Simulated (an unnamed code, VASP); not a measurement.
One calculation of WS2, two programs

```xyz
6
Lattice="3.1699 0.0000 0.0000 -1.5850 2.7453 0.0000 0.0000 0.0000 12.4911" Properties=species:S:1:pos:R:3 pbc="T T T"
W     0.0000    1.8302    3.1228
W     1.5850    0.9151    9.3683
S     0.0000    1.8302    7.8056
S     1.5850    0.9151    1.5600
S     0.0000    1.8302   10.9311
S     1.5850    0.9151    4.6855
```

Alike in both runs: task single point; functional r2SCAN0; k mesh 6 × 6 × 2; no spin polarisation.

|  | VASP | unnamed code |
| --- | --- | --- |
| version | VASP 6.6.1 | unnamed code |
| potentials or method | VASP PAW PBE potentials, release 64 (W_sv, S) | plane waves, PAW |
| plane-wave cutoff (eV) | 520 | 500 |
| occupations | gaussian, width 0.01 eV | fixed |
| valence electrons in the cell | 52 | 52 |

VASP gave:

- gap on the k mesh at the Fermi level (eV): 2.36
- pressure (GPa): -2.6
- traceless stress, the component that is largest in VASP (GPa): 0.04
- rms of the force components (eV/Å): 0.208

Task: Estimate the unnamed code's values.

Result: gap on the k mesh at the Fermi level (eV): 2.32; pressure (GPa): -2.3; traceless stress, the component that is largest in VASP (GPa): 0.18; rms of the force components (eV/Å): 0.194.

VASP's potentials were made for PBE, not for r2SCAN0. Atom by atom the forces differ by 0.014 eV/Å (rms over components). The unnamed code's warnings: stress exchange threshold loose, stress scf threshold loose.

Spin-orbit coupling is off throughout.

Time and hardware:

- unnamed code: 85 s of wall time on 4 threads of an Arm Neoverse V1, started by `dft run input.yaml --threads 4 --pin off --max-ram 9216MiB --backend cpu --events-out ev --progress --plain --runs-dir out`.

Each time is that of a single run on a host shared with other jobs, which can slow it. A run may also have computed things that aren't shown. The unnamed code was a development build. These times show the scale of the cost.
